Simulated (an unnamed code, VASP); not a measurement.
## Two plane-wave programs on Al2Cu

Contents of INCAR:

```
SYSTEM = Al2Cu
ALGO = Fast
EDIFF = 1E-6
ENCUT = 520
ISIF = 2
ISMEAR = 0
LASPH = .TRUE.
LCHARG = .TRUE.
LELF = .TRUE.
LREAL = .FALSE.
LVHAR = .TRUE.
LWAVE = .FALSE.
NBANDS = 16
NELM = 100
PREC = Accurate
SIGMA = 0.15
```

File KPOINTS:

```
k-points
0
G
  10 10 14
  0 0 0
```

Contents of POSCAR:

```
Al2Cu
1.0
    4.3252000000      0.0000000000      0.0000000000
    0.0000000000      4.3252000000      0.0000000000
    0.0000000000      0.0000000000      2.8213781230
Al Cu
2 1
Direct
    0.5000000000      0.0000000000      0.5000000000
    0.0000000000      0.5000000000      0.5000000000
    0.0000000000      0.0000000000      0.0000000000
```

Input for the unnamed code:

```yaml
crystal:
  lattice:
    - [4.3252, 0.0, 0.0]
    - [0.0, 4.3252, 0.0]
    - [0.0, 0.0, 2.821378123]
  atoms:
    - { symbol: Al, position: [0.5, 0.0, 0.5] }
    - { symbol: Al, position: [0.0, 0.5, 0.5] }
    - { symbol: Cu, position: [0.0, 0.0, 0.0] }
basis:
  ecutwfc: 520.0
kpoints:
  mp_grid: { grid: [10, 10, 14] }
hamiltonian:
  xc: lda
  pseudopotentials: { kind: paw, paw: { folder: soft_1 } }
scf:
  occupations: { method: gaussian, width: 0.15 }
output:
  forces: true
  stress: true
  eigenvalues: true
```

Alike in both runs: task single point; functional LDA; k mesh 10 × 10 × 14; occupations gaussian, width 0.15 eV; no spin polarisation.

|  | VASP | unnamed code |
| --- | --- | --- |
| version | VASP 6.6.1 | unnamed code |
| potentials or method | VASP PAW LDA potentials, release 64 (Al, Cu), cutoff 520 eV | scalar-relativistic, plane waves, PAW |
| valence electrons in the cell | 17 | 25 |

VASP gave:

| Quantity | Value |
| --- | --- |
| gap on the k mesh at the Fermi level (eV) | none |
| pressure (GPa) | -9.5 |
| traceless stress, the component that is largest in VASP (GPa) | 1.36 |

Task: Estimate the unnamed code's values.

Result: gap on the k mesh at the Fermi level (eV): none; pressure (GPa): -9.8; traceless stress, the component that is largest in VASP (GPa): 1.41.

LDA's correlation is that of Perdew and Zunger in VASP and of Perdew and Wang (1992) in the unnamed code. A gap of «none» marks a metal or a gap that the smearing closes. VASP's potentials hold 17 valence electrons a cell and the unnamed code's 25, so a difference there can come from the potentials and not from the codes.

Run times:

|  | unnamed code | VASP |
| --- | --- | --- |
| wall time | 13 s | not given |
| run on | 2 threads | 1 core |
| processor | Arm Neoverse N1 | Intel Xeon 6975P-C (Granite Rapids) |
| launch command | `dft run input.yaml --threads 2 --pin off --max-ram 4096MiB --backend cpu --events-out ev --progress --plain --runs-dir out` | `mpirun -np 1 vasp_std > vasp.out` |

Each run was timed once on a shared host, so it is rough. A run may also have computed things that aren't shown. The unnamed code was a development build. These times show the scale of the cost.
